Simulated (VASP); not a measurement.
A run of VASP 6.6.1 is set up as follows.

Contents of INCAR:

```
PREC = Accurate ; ENCUT = 750
EDIFF = 1E-7 ; ISMEAR = -1
SIGMA = 0.1 ; LREAL = False
LASPH = True ; NELM = 120
ALGO = Normal ; ISIF = 3
LWAVE = False ; LCHARG = False
GGA = PS ; IBRION = 2
NSW = 80 ; EDIFFG = -0.02
PSTRESS = 100.0 ; GGA_COMPAT = False
NELMIN = 4
```

KPOINTS

```
regular mesh
0
Gamma
  8 8 5
```

Contents of POSCAR:

```
Li
1.0
    3.1110000000      0.0000000000      0.0000000000
   -1.5555000000      2.6942100000      0.0000000000
    0.0000000000      0.0000000000      5.0930000000
Li
2
Direct
    0.3333333333      0.6666666667      0.2500000000
    0.6666666667      0.3333333333      0.7500000000
```

Potentials or basis: VASP PAW PBE potentials, release 64 (Li_sv).

Launch:

```sh
$ cat potpaw_PBE.64/Li_sv/POTCAR > POTCAR
$ mpirun -np 1 vasp_std > vasp.out
```

Question: What does it give for the relaxed volume?

Answer: 13.76 Å³/atom.

Question: Estimate the relaxed cell.

Answer: a = 2.716 Å, b = 2.716 Å, c = 4.306 Å, α = 90.00°, β = 90.00°, γ = 120.00°.

The path:
```csv
step,energy change (eV),largest force (eV/Å),pressure (GPa),volume (Å³)
1,0.0000,0.0000,-0.75,42.69
2,0.0406,0.0000,2.87,34.44
3,0.1940,0.0000,7.37,29.41
4,0.3114,0.0000,10.33,27.26
5,0.2947,0.0000,9.92,27.53
6,0.2941,0.0000,9.91,27.52
7,0.2938,0.0000,9.91,27.51
```

Caveat: the cell is relaxed towards a set pressure, so the run minimises the enthalpy, not the energy; the volume moved by over 15 % at a fixed basis, so the end points are rough; the PAW data sets were made with another functional, which shifts forces and pressure a little.

Cost: the PBEsol cell relaxation behind this (2 atoms in its input) took 50 s (wall time) on one MPI rank of Intel Xeon 8481C. The host was shared, so the time is rough.
